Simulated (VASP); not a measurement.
# Bi in VASP: notebook

Runs on Bi. Level: PBE. Tasks: single point.

Everything below comes from runs of VASP 6.6.1. Logs are shortened: lines on timing, memory, paths and dates and some standing lists are left out, and cuts for length are marked.

## (1) The cell of the first run

The cell holds a slab with vacuum, 4 atoms: a = 3.554 Å, b = 5.026 Å, c = 21.331 Å, α = 90.00°, β = 90.00°, γ = 90.00°.

## (2) Single point, PBE

The input, INCAR:

```
SYSTEM = Bi
ALGO = Normal ; DIPOL = 0.5 0.5 0.500
EDIFF = 1E-7 ; ENCUT = 520
GGA = PE ; IDIPOL = 3
ISIF = 2 ; ISMEAR = -1
KPAR = 2 ; LASPH = .True.
LCHARG = .False. ; LDIPOL = .True.
LREAL = .False. ; LWAVE = .False.
NBANDS = 38 ; NELM = 80
PREC = Accurate ; SIGMA = 0.1
```

The input, KPOINTS:

```
k-points
0
Gamma
  12 8 1
  0 0 0
```

The input, POSCAR:

```
Bi
1.0
    3.5538908624      0.0000000000      0.0000000000
    0.0000000000      5.0259606567      0.0000000000
    0.0000000000      0.0000000000     21.3308000000
Bi
4
Direct
    0.2500000000      0.2500000000      0.3750436858
    0.7500000000      0.7500000000      0.4583478949
    0.2500000000      0.2500000000      0.5416521046
    0.7500000000      0.7500000000      0.6249563142
```

Potentials or basis: VASP PAW PBE potentials, release 64 (Bi_d).

Run with:

```sh
> cat potpaw_PBE.64/Bi_d/POTCAR > POTCAR
> mpirun -np 2 vasp_std > vasp.out
```

OUTCAR:

```text
SYSTEM = Bi
   EDIFF = 1E-7
   ENCUT = 520
   GGA = PE
   ISIF = 2
   ISMEAR = -1
   LASPH = .True.
   LREAL = .False.
   NELM = 80
   PREC = Accurate

 ion  position               nearest neighbor table
   1  0.250  0.250  0.375-   2 3.55   2 3.55   2 3.55   2 3.55   3 3.55
   2  0.750  0.750  0.458-   1 3.55   1 3.55   1 3.55   1 3.55   3 3.55   3 3.55   3 3.55   3 3.55
                             4 3.55
   3  0.250  0.250  0.542-   1 3.55   4 3.55   4 3.55   4 3.55   4 3.55   2 3.55   2 3.55   2 3.55
                             2 3.55
   4  0.750  0.750  0.625-   3 3.55   3 3.55   3 3.55   3 3.55   2 3.55

  LATTYP: Found a simple orthorhombic cell.
 ALAT       =     3.5538908624
 B/A-ratio  =     1.4142135623
 C/A-ratio  =     6.0020976518

  Lattice vectors:

 A1 = (   3.5538908624,   0.0000000000,   0.0000000000)
 A2 = (   0.0000000000,   5.0259606567,   0.0000000000)
 A3 = (   0.0000000000,   0.0000000000,  21.3308000000)

Analysis of symmetry for initial positions (statically):
=====================================================================
 Subroutine PRICEL returns:
 Original cell was already a primitive cell.

 Routine SETGRP: Setting up the symmetry group for a
 simple orthorhombic supercell.

 Subroutine GETGRP returns: Found  8 space group operations
 (whereof  2 operations were pure point group operations)
 out of a pool of  8 trial point group operations.

The static configuration has the point symmetry S_2 .
 The point group associated with its full space group is D_2h.

Analysis of symmetry for dynamics (positions and initial velocities):
=====================================================================
 Subroutine PRICEL returns:
 Original cell was already a primitive cell.

 Routine SETGRP: Setting up the symmetry group for a
 simple orthorhombic supercell.

 Subroutine GETGRP returns: Found  8 space group operations
 (whereof  2 operations were pure point group operations)
 out of a pool of  8 trial point group operations.

The dynamic configuration has the point symmetry S_2 .
 The point group associated with its full space group is D_2h.

 Subroutine INISYM returns: Found  8 space group operations
 (whereof  2 operations are pure point group operations),
 and found     1 'primitive' translations

----------------------------------------------------------------------------------------

                                     Primitive cell

  volume of cell :     381.0047

  direct lattice vectors                    reciprocal lattice vectors
     3.553890862  0.000000000  0.000000000     0.281381742  0.000000000  0.000000000
     0.000000000  5.025960657  0.000000000     0.000000000  0.198966938  0.000000000
     0.000000000  0.000000000 21.330800000     0.000000000  0.000000000  0.046880567

  length of vectors
     3.553890862  5.025960657 21.330800000     0.281381742  0.198966938  0.046880567

  position of ions in fractional coordinates (direct lattice)
     0.250000000  0.250000000  0.375043686
     0.750000000  0.750000000  0.458347895
     0.250000000  0.250000000  0.541652105
     0.750000000  0.750000000  0.624956314

  ion indices of the primitive-cell ions
   primitive index   ion index
                 1           1
                 2           2
                 3           3
                 4           4

----------------------------------------------------------------------------------------

 KPOINTS: k-points

Automatic generation of k-mesh.
 Grid dimensions read from file:
 generate k-points for:   12    8    1

 Generating k-lattice:

  Cartesian coordinates                     Fractional coordinates (reciprocal lattice)
     0.023448478  0.000000000  0.000000000     0.083333333  0.000000000  0.000000000
     0.000000000  0.024870867  0.000000000     0.000000000  0.125000000  0.000000000
     0.000000000  0.000000000  0.046880567     0.000000000  0.000000000  1.000000000

  Length of vectors
     0.023448478  0.024870867  0.046880567

  Shift w.r.t. Gamma in fractional coordinates (k-lattice)
     0.000000000  0.000000000  0.000000000

 Subroutine IBZKPT returns following result:
 ===========================================

 Found     35 irreducible k-points:

 Following reciprocal coordinates:
            Coordinates               Weight
  0.000000  0.000000  0.000000      1.000000
  0.083333  0.000000  0.000000      2.000000
  0.166667  0.000000  0.000000      2.000000
  0.250000  0.000000  0.000000      2.000000
  0.333333  0.000000  0.000000      2.000000
  0.416667  0.000000  0.000000      2.000000
[... 16 lines left out ...]
  0.083333  0.375000  0.000000      4.000000
  0.166667  0.375000  0.000000      4.000000
 [... further k-points ...]
   k-points           NKPTS =     35   k-points in BZ     NKDIM =     35   number of bands    NBANDS=     38
   number of dos      NEDOS =    301   number of ions     NIONS =      4
   total plane-waves  NPLWV = 179200
   dimension x,y,z NGX =    28 NGY =   40 NGZ =  160
   dimension x,y,z NGXF=    56 NGYF=   80 NGZF=  320
   ions per type =               4
   NGX,Y,Z   is equivalent  to a cutoff of  13.10, 13.23, 12.47 a.u.
   NGXF,Y,Z  is equivalent  to a cutoff of  26.20, 26.46, 24.94 a.u.
 SYSTEM =  Bi
   PREC   = accura    normal or accurate (medium, high low for compatibility)
   ISTART =      0    job   : 0-new  1-cont  2-samecut
   ICHARG =      2    charge: 1-file 2-atom 10-const
   ISPIN  =      1    spin polarized calculation?
   LNONCOLLINEAR =      F non collinear calculations
   LSORBIT =      F    spin-orbit coupling
   LASPH  =      T    aspherical Exc in radial PAW
   ENCUT  =  520.0 eV  38.22 Ry    6.18 a.u.   6.61  9.34 39.66*2*pi/ulx,y,z
   NELM   =     80;   NELMIN=  2; NELMDL= -5     # of ELM steps
   EDIFF  = 0.1E-06   stopping-criterion for ELM
   LREAL  =      F    real-space projection
   EDIFFG = 0.1E-05   stopping-criterion for IOM
   NSW    =      0    number of steps for IOM
   IBRION =     -1    ionic relax: 0-MD 1-quasi-New 2-CG
   NFREE  =      0    steps in history (QN), initial steepest desc. (CG)
   ISIF   =      2    stress and relaxation
   ISYM   =      2    0-nonsym 1-usesym 2-fastsym
   POTIM  = 0.5000    time-step for ionic-motion
   TEBEG  =    0.0;   TEEND  =   0.0 temperature during run
   PSTRESS=    0.0 pullay stress
   NELECT =      60.0000    total number of electrons
   NUPDOWN=      -1.0000    fix difference up-down
   EMIN   =  10.00;   EMAX   =-10.00  energy-range for DOS
   EFERMI =   0.00;   METHOD = LEGACY
   ISMEAR =    -1;   SIGMA  =   0.10  broadening in eV -4-tet -1-fermi 0-gaus
   EFERMI_NEDOS =   21; number of points for ismear=-14 and -15
   IALGO  =     38    algorithm
   IMIX   =      4    mixing-type and parameters
     AMIX     =   0.40;   BMIX     =  1.00
     AMIX_MAG =   1.60;   BMIX_MAG =  1.00
  volume/ion in A,a.u.               =      95.25       642.79
  Fermi-wavevector in a.u.,A,eV,Ry     =   0.884060  1.670631 10.633801  0.781562
  Thomas-Fermi vector in A             =   2.004910
   LORBIT       =      0    0 simple, 1 ext, 2 COOP (PROOUT), +10 PAW based schemes
   GGA     = PE    functional components
   LHFCALC =     F    Hartree Fock is set to
   AEXX    =    0.0000 exact exchange contribution
   IVDW    =     0    specifies the selected vdW correction
   LEPSILON=     F    determine dielectric tensor
   LRPA    =     F    only Hartree local field effects (RPA)
 non-spin polarized calculation
  energy-cutoff  :      520.00
  volume of cell :      381.00
 maximum number of plane-waves:     10307
 NGX is ok and might be reduce to    28

 number of electron      60.0000028 magnetization

 dipolmoment           0.000000      0.000000      0.000000 electrons x Angstroem

 Free energy of the ion-electron system (eV)
  ---------------------------------------------------
  ext. energy  EPLUGINS =         0.00000000
  ---------------------------------------------------
  free energy    TOTEN  =       -13.99487423 eV

  energy without entropy =      -13.85304081  energy(sigma->0) =      -13.92395752

 E-fermi :  -0.1170     XC(G=0):  -4.2285

 val. band max:       -0.1495480998   @ k =   0.5000   0.3750   0.0000
 cond. band min:      -0.0913186407   @ k =   0.3333   0.2500   0.0000
 fundamental gap:      0.0582294591
 Fermi energy:        -0.1170499401

 k-point     1 :       0.0000    0.0000    0.0000
  band No.  band energies     occupation
      1     -23.3819      2.00000
      2     -23.3436      2.00000
      3     -23.3290      2.00000
      4     -23.3216      2.00000
      5     -23.3124      2.00000
      6     -23.2856      2.00000
[... 30 lines left out ...]
     37       3.8828      0.00000
     38       4.4414      0.00000

 k-point     2 :       0.0833    0.0000    0.0000
  band No.  band energies     occupation
      1     -23.3733      2.00000
      2     -23.3364      2.00000
      3     -23.3305      2.00000
      4     -23.3265      2.00000
      5     -23.3128      2.00000
      6     -23.2863      2.00000
[... 30 lines left out ...]
     37       3.6917      0.00000
     38       3.8362      0.00000

 k-point     3 :       0.1667    0.0000    0.0000
  band No.  band energies     occupation
      1     -23.3505      2.00000
      2     -23.3382      2.00000
      3     -23.3352      2.00000
      4     -23.3179      2.00000
      5     -23.3139      2.00000
      6     -23.2871      2.00000
[... 30 lines left out ...]
     37       3.7995      0.00000
[... 781 lines left out ...]
 k-point    23 :       0.0833    0.3750    0.0000
  band No.  band energies     occupation
      1     -23.3608      2.00000
      2     -23.3468      2.00000
      3     -23.3213      2.00000
      4     -23.3184      2.00000
      5     -23.3062      2.00000
      6     -23.3001      2.00000
[... 30 lines left out ...]
     37       4.3714      0.00000
     38       4.4066      0.00000

 k-point    24 :       0.1667    0.3750    0.0000
  band No.  band energies     occupation
      1     -23.3406      2.00000
      2     -23.3330      2.00000
      3     -23.3203      2.00000
      4     -23.3201      2.00000
      5     -23.3095      2.00000
      6     -23.2962      2.00000
[... 30 lines left out ...]
     37       4.5512      0.00000
     38       4.6217      0.00000

 [... further k-points ...]

------------------------ aborting loop because EDIFF is reached ----------------------------------------

 vacuum level on the upper side and lower side of the slab       (xc-potential included)        -0.090        -0.090

  FORCE on cell =-STRESS in cart. coord.  units (eV):
  Direction    XX          YY          ZZ          XY          YZ          ZX
  --------------------------------------------------------------------------------------
  -------------------------------------------------------------------------------------
  Total       -3.7340066     -2.7879250     -1.4415712      0.0000000      0.0000000      0.0000000
  in kB      -15.7020136    -11.7236099     -6.0620060      0.0000000      0.0000000      0.0000000
  external PRESSURE =     -11.1625431 kB  Pullay stress =       0.0000000 kB

 VOLUME and BASIS-vectors are now :
 -----------------------------------------------------------------------------
  energy-cutoff  :      520.00
  volume of cell :      381.00
      direct lattice vectors                 reciprocal lattice vectors
     3.553890862  0.000000000  0.000000000     0.281381742  0.000000000  0.000000000
     0.000000000  5.025960657  0.000000000     0.000000000  0.198966938  0.000000000
     0.000000000  0.000000000 21.330800000     0.000000000  0.000000000  0.046880567

 POSITION                                       TOTAL-FORCE (eV/Angst)
 -----------------------------------------------------------------------------------
      0.88847      1.25649      7.99998         0.000000     -0.000000      0.382383
      2.66542      3.76947      9.77693         0.000000     -0.000000     -0.372540
      0.88847      1.25649     11.55387         0.000000     -0.000000      0.372540
      2.66542      3.76947     13.33082         0.000000      0.000000     -0.382383
 -----------------------------------------------------------------------------------
    total drift:                                0.000000      0.000000      0.000019

  FREE ENERGIE OF THE ION-ELECTRON SYSTEM (eV)
  ---------------------------------------------------
  free  energy   TOTEN  =       -13.9948742323 eV

  energy  without entropy=      -13.8530408143  energy(sigma->0) =      -13.92395752

 vacuum level on the upper side and lower side of the slab         3.892         3.892
```

Run time: 3.8 min. Hardware: 2 MPI ranks of Intel Xeon Platinum 8488C (Sapphire Rapids), shared host; peak memory 0.65 GiB.

Results:

- Free energy: -13.9949 eV
- Largest force: 0.382 eV/Å
- Band gap on the k mesh: zero (bands 30 and 31 overlap by 1.37 eV)

Forces on the atoms (eV/Å):
```
Bi   0.000  0.000  0.382
Bi   0.000  0.000 -0.373
Bi   0.000  0.000  0.373
Bi   0.000  0.000 -0.382
```

Caveat: spin-orbit coupling is left out, which moves the levels of the heavy elements.

## (3) Single point, PBE

The input, INCAR:

```
SYSTEM = Bi
ALGO = Normal
DIPOL = 0.5 0.5 0.500
EDIFF = 1E-6
ENCUT = 520
GGA = PE
IDIPOL = 3
ISIF = 2
ISMEAR = -1
KPAR = 2
LASPH = .TRUE.
LCHARG = .TRUE.
LDIPOL = .TRUE.
LREAL = .FALSE.
LVACPOTAV = .TRUE.
LVHAR = .TRUE.
LWAVE = .FALSE.
NBANDS = 38
NELM = 60
PREC = Accurate
SIGMA = 0.1
```

The input, KPOINTS:

```
k-points
0
G
  12 8 1
  0 0 0
```

The input, POSCAR:

```
Bi
1.0
    3.5538908624      0.0000000000      0.0000000000
    0.0000000000      5.0259606567      0.0000000000
    0.0000000000      0.0000000000     21.3308000000
Bi
4
Direct
    0.2500000000      0.2500000000      0.4007500368
    0.7500000000      0.7500000000      0.4487432120
    0.2500000000      0.2500000000      0.5512567878
    0.7500000000      0.7500000000      0.5992499629
```

Potentials or basis: VASP PAW PBE potentials, release 64 (Bi_d).

Run with:

```sh
> cat potpaw_PBE.64/Bi_d/POTCAR > POTCAR
> mpirun -np 2 vasp_std > vasp.out
```

OUTCAR:

```text
SYSTEM = Bi
   EDIFF = 1E-6
   ENCUT = 520
   GGA = PE
   ISIF = 2
   ISMEAR = -1
   LASPH = .TRUE.
   LREAL = .FALSE.
   NELM = 60
   PREC = Accurate

 ion  position               nearest neighbor table
   1  0.250  0.250  0.401-   3 3.21   2 3.24   2 3.24   2 3.24   2 3.24
   2  0.750  0.750  0.449-   4 3.21   1 3.24   1 3.24   1 3.24   1 3.24   3 3.78   3 3.78   3 3.78
                             3 3.78
   3  0.250  0.250  0.551-   1 3.21   4 3.24   4 3.24   4 3.24   4 3.24   2 3.78   2 3.78   2 3.78
                             2 3.78
   4  0.750  0.750  0.599-   2 3.21   3 3.24   3 3.24   3 3.24   3 3.24
[... 1194 lines left out ...]
  -------------------------------------------------------------------------------------
  Total        4.7278455      5.4358544     -0.0522474      0.0000000      0.0000000      0.0000000
  in kB       19.8812436     22.8585187     -0.2197074      0.0000000      0.0000000      0.0000000
  external PRESSURE =      14.1733517 kB  Pullay stress =       0.0000000 kB

 VOLUME and BASIS-vectors are now :
 -----------------------------------------------------------------------------
  energy-cutoff  :      520.00
  volume of cell :      381.00
      direct lattice vectors                 reciprocal lattice vectors
     3.553890862  0.000000000  0.000000000     0.281381742  0.000000000  0.000000000
     0.000000000  5.025960657  0.000000000     0.000000000  0.198966938  0.000000000
     0.000000000  0.000000000 21.330800000     0.000000000  0.000000000  0.046880567

 POSITION                                       TOTAL-FORCE (eV/Angst)
 -----------------------------------------------------------------------------------
      0.88847      1.25649      8.54832        -0.000000      0.000000     -0.005425
      2.66542      3.76947      9.57205        -0.000000     -0.000000      0.002264
      0.88847      1.25649     11.75875        -0.000000     -0.000000     -0.002264
      2.66542      3.76947     12.78248         0.000000     -0.000000      0.005425
 -----------------------------------------------------------------------------------
    total drift:                                0.000000     -0.000000      0.000019

  FREE ENERGIE OF THE ION-ELECTRON SYSTEM (eV)
  ---------------------------------------------------
  free  energy   TOTEN  =       -14.3631502715 eV

  energy  without entropy=      -14.2654331615  energy(sigma->0) =      -14.31429172

 vacuum level on the upper side and lower side of the slab         3.851         3.851
```

OSZICAR:

```text
N       E                     dE             d eps       ncg     rms          rms(c)
DAV:   1     0.573925918782E+03    0.57393E+03   -0.29891E+04  3372   0.140E+03
DAV:   2     0.349590254306E+02   -0.53897E+03   -0.53078E+03  2950   0.378E+02
DAV:   3    -0.124298428710E+02   -0.47389E+02   -0.46790E+02  3148   0.146E+02
[... 14 lines left out ...]
DAV:  18    -0.143631423433E+02   -0.34940E-05   -0.34621E-07  2030   0.243E-03    0.248E-04
DAV:  19    -0.143631458164E+02   -0.34731E-05   -0.10328E-07  1958   0.157E-03    0.154E-04
DAV:  20    -0.143631487977E+02   -0.29813E-05   -0.70778E-08  1866   0.144E-03    0.104E-04
DAV:  21    -0.143631500901E+02   -0.12924E-05   -0.52042E-08  1766   0.933E-04    0.790E-05
DAV:  22    -0.143631502715E+02   -0.18140E-06   -0.79181E-09  1786   0.669E-04
   1 F= -.14363150E+02 E0= -.14314292E+02  d E =-.977171E-01
```

stdout:

```text
POSCAR found type information on POSCAR Bi
 POSCAR found :  1 types and       4 ions
 scaLAPACK will be used
 LDA part: xc-table for (Slater+PW92), standard interpolation
 POSCAR, INCAR and KPOINTS ok, starting setup
 FFT: planning ... GRIDC
 FFT: planning ... GRID_SOFT
 FFT: planning ... GRID
 WAVECAR not read
 entering main loop
 -----------------------------------------------------------------------------
|                                                                             |
|           W    W    AA    RRRRR   N    N  II  N    N   GGGG   !!!           |
|           W    W   A  A   R    R  NN   N  II  NN   N  G    G  !!!           |
|           W    W  A    A  R    R  N N  N  II  N N  N  G       !!!           |
|           W WW W  AAAAAA  RRRRR   N  N N  II  N  N N  G  GGG   !            |
|           WW  WW  A    A  R   R   N   NN  II  N   NN  G    G                |
|           W    W  A    A  R    R  N    N  II  N    N   GGGG   !!!           |
|                                                                             |
|     Did not find any points to average over, which means that no vacuum     |
|     field-free region was found. Please increase the size of  your cell     |
|     in the dimension of the dipole correction to obtain accurate            |
|     workfunction values.                                                    |
|                                                                             |
 -----------------------------------------------------------------------------
```

It took 3.9 min on 2 MPI ranks of Intel Xeon Platinum 8488C (Sapphire Rapids), shared host; peak memory 0.65 GiB.

Results:

```yaml
Free_energy: -14.3632 eV
Largest_force: 0.005 eV/Å
Band_gap_on_the_k_mesh: zero (bands 30 and 31 overlap by 2.16 eV)
```

Forces on the atoms (eV/Å):
```
Bi   0.000  0.000 -0.005
Bi   0.000  0.000  0.002
Bi   0.000  0.000 -0.002
Bi   0.000  0.000  0.005
```

Caveat: spin-orbit coupling is left out, which moves the levels of the heavy elements.

The gap in the log of VASP goes by the Fermi energy; the results here count the filled bands.